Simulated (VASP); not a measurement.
# CdTe in VASP: further runs, part 2 of 2

VASP 6.6.1.

**3. Single point, PBE+D3(BJ)**

Contents of INCAR:

```
PREC = Accurate
ENCUT = 400
EDIFF = 1E-6
ISMEAR = 0
SIGMA = 0.02
LREAL = False
LASPH = True
NELM = 120
ALGO = Normal
ISIF = 2
LWAVE = False
LCHARG = False
LDIPOL = True
IDIPOL = 3
DIPOL = 0.5 0.5 0.500
GGA = PE
IVDW = 12
NBANDS = 16
GGA_COMPAT = False
NELMDL = -8
```

Contents of KPOINTS:

```
Automatic mesh
0
Gamma
  9 9 1
```

Contents of POSCAR:

```
CdTe
1.0
    4.5990000000      0.0000000000      0.0000000000
   -2.2995000000      3.9828508320      0.0000000000
    0.0000000000      0.0000000000     28.0000000000
Cd Te
1 1
Direct
    0.3333333333      0.6666666667      0.5076607143
    0.6666666667      0.3333333333      0.4923392857
```

Potentials or basis: VASP PAW PBE potentials, release 64 (Cd, Te).

The run is started by

```sh
> cat potpaw_PBE.64/Cd/POTCAR potpaw_PBE.64/Te/POTCAR > POTCAR
> mpirun -np 1 vasp_std > vasp.out
```

OUTCAR:

```text
PREC = Accurate
   ENCUT = 400
   EDIFF = 1E-6
   ISMEAR = 0
   LREAL = False
   LASPH = True
   NELM = 120
   ISIF = 2
   GGA = PE
   IVDW = 12
   NELMDL = -8
 IVDW          = 12

 ion  position               nearest neighbor table
   1  0.333  0.667  0.508-   2 2.69   2 2.69   2 2.69
   2  0.667  0.333  0.492-   1 2.69   1 2.69   1 2.69

  LATTYP: Found a hexagonal cell.
 ALAT       =     4.5990000000
 C/A-ratio  =     6.0882800609

  Lattice vectors:

 A1 = (   4.5990000000,   0.0000000000,   0.0000000000)
 A2 = (  -2.2995000000,   3.9828508320,   0.0000000000)
 A3 = (   0.0000000000,   0.0000000000,  28.0000000000)

Analysis of symmetry for initial positions (statically):
=====================================================================
 Subroutine PRICEL returns:
 Original cell was already a primitive cell.

 Routine SETGRP: Setting up the symmetry group for a
 hexagonal supercell.

 Subroutine GETGRP returns: Found  6 space group operations
 (whereof  6 operations were pure point group operations)
 out of a pool of 24 trial point group operations.

The static configuration has the point symmetry C_3v.

Analysis of symmetry for dynamics (positions and initial velocities):
=====================================================================
 Subroutine PRICEL returns:
 Original cell was already a primitive cell.

 Routine SETGRP: Setting up the symmetry group for a
 hexagonal supercell.

 Subroutine GETGRP returns: Found  6 space group operations
 (whereof  6 operations were pure point group operations)
 out of a pool of 24 trial point group operations.

The dynamic configuration has the point symmetry C_3v.

 Subroutine INISYM returns: Found  6 space group operations
 (whereof  6 operations are pure point group operations),
 and found     1 'primitive' translations

----------------------------------------------------------------------------------------

                                     Primitive cell

  volume of cell :     512.8797

  direct lattice vectors                    reciprocal lattice vectors
     4.599000000  0.000000000  0.000000000     0.217438574  0.125538219  0.000000000
    -2.299500000  3.982850832  0.000000000     0.000000000  0.251076438  0.000000000
     0.000000000  0.000000000 28.000000000     0.000000000  0.000000000  0.035714286

  length of vectors
     4.599000000  4.599000000 28.000000000     0.251076438  0.251076438  0.035714286

  position of ions in fractional coordinates (direct lattice)
     0.333333333  0.666666667  0.507660714
     0.666666667  0.333333333  0.492339286

  ion indices of the primitive-cell ions
   primitive index   ion index
                 1           1
                 2           2

----------------------------------------------------------------------------------------

 KPOINTS: Automatic mesh

Automatic generation of k-mesh.
 Grid dimensions read from file:
 generate k-points for:    9    9    1

 Generating k-lattice:

  Cartesian coordinates                     Fractional coordinates (reciprocal lattice)
[... 22 lines left out ...]
  0.111111  0.111111  0.000000      6.000000
  0.222222  0.111111  0.000000     12.000000
  0.333333  0.111111  0.000000     12.000000
  0.444444  0.111111  0.000000      6.000000
  0.222222  0.222222  0.000000      6.000000
  0.333333  0.222222  0.000000     12.000000
  0.333333  0.333333  0.000000      2.000000
   k-points           NKPTS =     12   k-points in BZ     NKDIM =     12   number of bands    NBANDS=     16
   number of dos      NEDOS =    301   number of ions     NIONS =      2
   total plane-waves  NPLWV = 172800
   dimension x,y,z NGX =    30 NGY =   30 NGZ =  192
   dimension x,y,z NGXF=    60 NGYF=   60 NGZF=  384
   ions per type =               1   1
   NGX,Y,Z   is equivalent  to a cutoff of  10.84, 10.84, 11.40 a.u.
   NGXF,Y,Z  is equivalent  to a cutoff of  21.69, 21.69, 22.80 a.u.
 SYSTEM =  unknown system
   PREC   = accura    normal or accurate (medium, high low for compatibility)
   ISTART =      0    job   : 0-new  1-cont  2-samecut
   ICHARG =      2    charge: 1-file 2-atom 10-const
   ISPIN  =      1    spin polarized calculation?
   LNONCOLLINEAR =      F non collinear calculations
   LSORBIT =      F    spin-orbit coupling
   LASPH  =      T    aspherical Exc in radial PAW
   ENCUT  =  400.0 eV  29.40 Ry    5.42 a.u.   7.50  7.50 45.66*2*pi/ulx,y,z
   NELM   =    120;   NELMIN=  2; NELMDL= -8     # of ELM steps
   EDIFF  = 0.1E-05   stopping-criterion for ELM
   LREAL  =      F    real-space projection
   EDIFFG = 0.1E-04   stopping-criterion for IOM
   NSW    =      0    number of steps for IOM
   IBRION =     -1    ionic relax: 0-MD 1-quasi-New 2-CG
   NFREE  =      0    steps in history (QN), initial steepest desc. (CG)
   ISIF   =      2    stress and relaxation
   ISYM   =      2    0-nonsym 1-usesym 2-fastsym
   POTIM  = 0.5000    time-step for ionic-motion
   TEBEG  =    0.0;   TEEND  =   0.0 temperature during run
   PSTRESS=    0.0 pullay stress
   NELECT =      18.0000    total number of electrons
   NUPDOWN=      -1.0000    fix difference up-down
   EMIN   =  10.00;   EMAX   =-10.00  energy-range for DOS
   EFERMI =   0.00;   METHOD = LEGACY
   ISMEAR =     0;   SIGMA  =   0.02  broadening in eV -4-tet -1-fermi 0-gaus
   EFERMI_NEDOS =   21; number of points for ismear=-14 and -15
   IALGO  =     38    algorithm
   IMIX   =      4    mixing-type and parameters
     AMIX     =   0.40;   BMIX     =  1.00
     AMIX_MAG =   1.60;   BMIX_MAG =  1.00
  volume/ion in A,a.u.               =     256.44      1730.54
  Fermi-wavevector in a.u.,A,eV,Ry     =   0.535995  1.012883  3.908822  0.287290
  Thomas-Fermi vector in A             =   1.561112
   LORBIT       =      0    0 simple, 1 ext, 2 COOP (PROOUT), +10 PAW based schemes
   GGA     = PE    functional components
   LHFCALC =     F    Hartree Fock is set to
   AEXX    =    0.0000 exact exchange contribution
   IVDW    =    12    specifies the selected vdW correction
   LEPSILON=     F    determine dielectric tensor
   LRPA    =     F    only Hartree local field effects (RPA)
 non-spin polarized calculation
 Gauss-broadening in eV      SIGMA  =   0.02
  energy-cutoff  :      400.00
  volume of cell :      512.88
 maximum number of plane-waves:      9395
 NGX is ok and might be reduce to    30
   NGX = 15   NGY = 15   NGZ = 91

 dipolmoment           0.000000      0.000000      0.000001 electrons x Angstroem

 number of electron      17.9999997 magnetization

 dipolmoment           0.000000      0.000000     -0.063550 electrons x Angstroem

 Free energy of the ion-electron system (eV)
  ---------------------------------------------------
  ext. energy  EPLUGINS =         0.00000000
  ---------------------------------------------------
  free energy    TOTEN  =        -4.25926705 eV

  energy without entropy =       -4.25926705  energy(sigma->0) =       -4.25926705

 E-fermi :  -4.2802     XC(G=0):  -1.5588

 val. band max:       -4.3840998061   @ k =   0.0000   0.0000   0.0000
 cond. band min:      -3.0123098855   @ k =   0.0000   0.0000   0.0000
 fundamental gap:      1.3717899206
 Fermi energy:        -4.2802415812

 k-point     1 :       0.0000    0.0000    0.0000
  band No.  band energies     occupation
      1     -15.0328      2.00000
      2     -12.5958      2.00000
      3     -12.5958      2.00000
      4     -12.2483      2.00000
      5     -12.2483      2.00000
      6     -12.0209      2.00000
[... 205 lines left out ...]
      3     -12.3759      2.00000
      4     -12.2965      2.00000
      5     -12.2704      2.00000
      6     -11.6504      2.00000
[... 8 lines left out ...]
     15       3.2427      0.00000
     16       3.3542      0.00000

------------------------ aborting loop because EDIFF is reached ----------------------------------------

 vacuum level on the upper side and lower side of the slab       (xc-potential included)        -0.314         0.301

 Edisp (eV)   -0.31634

 E8    (eV) :    -0.1521

  FORCE on cell =-STRESS in cart. coord.  units (eV):
  Direction    XX          YY          ZZ          XY          YZ          ZX
  --------------------------------------------------------------------------------------
  -------------------------------------------------------------------------------------
  Total       1.46404     1.46404    -0.05021    -0.00000     0.00000     0.00000
  in kB       4.57351     4.57351    -0.15685    -0.00000     0.00000     0.00000
  external pressure =        3.00 kB  Pullay stress =        0.00 kB

 VOLUME and BASIS-vectors are now :
 -----------------------------------------------------------------------------
  energy-cutoff  :      400.00
  volume of cell :      512.88
      direct lattice vectors                 reciprocal lattice vectors
     4.599000000  0.000000000  0.000000000     0.217438574  0.125538219  0.000000000
    -2.299500000  3.982850832  0.000000000     0.000000000  0.251076438  0.000000000
     0.000000000  0.000000000 28.000000000     0.000000000  0.000000000  0.035714286

 POSITION                                       TOTAL-FORCE (eV/Angst)
 -----------------------------------------------------------------------------------
     -0.00000      2.65523     14.21450         0.000000      0.000000      0.188382
      2.29950      1.32762     13.78550        -0.000000      0.000000     -0.188382
 -----------------------------------------------------------------------------------
    total drift:                                0.000001     -0.000001     -0.000670

  FREE ENERGIE OF THE ION-ELECTRON SYSTEM (eV)
  ---------------------------------------------------
  free  energy   TOTEN  =        -4.5756067659 eV

  energy  without entropy=       -4.5756067659  energy(sigma->0) =       -4.57560677

 vacuum level on the upper side and lower side of the slab         0.655         1.282
```

Run time: 2.2 min. Hardware: 1 thread of Intel Xeon 8481C, shared host; peak memory 0.42 GiB.

Results:

```
Free energy                : -4.5756 eV
Largest force              : 0.188 eV/Å
Band gap on the k mesh     : 1.37 eV
Dispersion energy per atom : -0.158 eV
```

Forces on the atoms (eV/Å):
```
Cd   0.000  0.000  0.188
Te   0.000  0.000 -0.188
```

Caveat: spin-orbit coupling is left out, which moves the levels of the heavy elements.

**4. Single point, PBE+D3(BJ)**

Contents of INCAR:

```
  PREC = Accurate
  ENCUT = 400
  EDIFF = 1E-6
  ISMEAR = 0
  SIGMA = 0.02
  LREAL = F
  LASPH = T
  NELM = 120
  ALGO = Normal
  ISIF = 2
  LWAVE = F
  LCHARG = T
  LDIPOL = T
  IDIPOL = 3
  DIPOL = 0.5 0.5 0.500
  GGA = PE
  IVDW = 12
  LELF = T
  LVHAR = T
  LVACPOTAV = T
  NBANDS = 16
  GGA_COMPAT = F
  NELMDL = -8
```

KPOINTS is that of step 3.

Contents of POSCAR:

```
CdTe
1.0
    4.5990000000      0.0000000000      0.0000000000
   -2.2995000000      3.9828508320      0.0000000000
    0.0000000000      0.0000000000     28.0000000000
Cd Te
1 1
Direct
    0.3333333333      0.6666666667      0.5178571429
    0.6666666667      0.3333333333      0.4821428571
```

The run is started by

```sh
> cat potpaw_PBE.64/Cd/POTCAR potpaw_PBE.64/Te/POTCAR > POTCAR
> mpirun -np 1 vasp_std > vasp.out
```

Wall time 83 s (1 thread of Intel Xeon 8481C, shared host); peak memory 0.43 GiB.

It converged, with:

- Free energy: -4.4834 eV
- Largest force: 0.710 eV/Å
- Band gap on the k mesh: 1.41 eV
- Dispersion energy per atom: -0.156 eV

Forces in eV/Å, atoms in the order of the input:
```
Cd   0.000  0.000 -0.710
Te   0.000  0.000  0.710
```

Levels at points of the mesh, in eV from the valence-band top:
```csv
k point,band 6,band 7,band 8,band 9,band 10,band 11,band 12,band 13
"(0.00, 0.00, 0.00)",-7.90,-2.14,0.00,0.00,1.41,3.10,4.26,4.77
```

Caveat: spin-orbit coupling is left out, which moves the levels of the heavy elements.

**5. Summary**

```tsv
cell	gap on the mesh (eV)	largest force (eV/Å)
as given, atomic positions A	1.47	0.11
as given, atomic positions B	1.37	0.19
as given, atomic positions C	1.41	0.71
```

Alike in all rows: task single point; level PBE+D3(BJ); potentials or basis VASP PAW PBE potentials, release 64 (Cd, Te); no spin polarisation; k mesh 9 × 9 × 1; cutoff (eV) 400; smearing gaussian 0.02 eV.

Caveats: spin-orbit coupling is left out, which moves the levels of the heavy elements.

Total energies depend on the potentials used, so only differences within one code and one set of settings carry meaning.
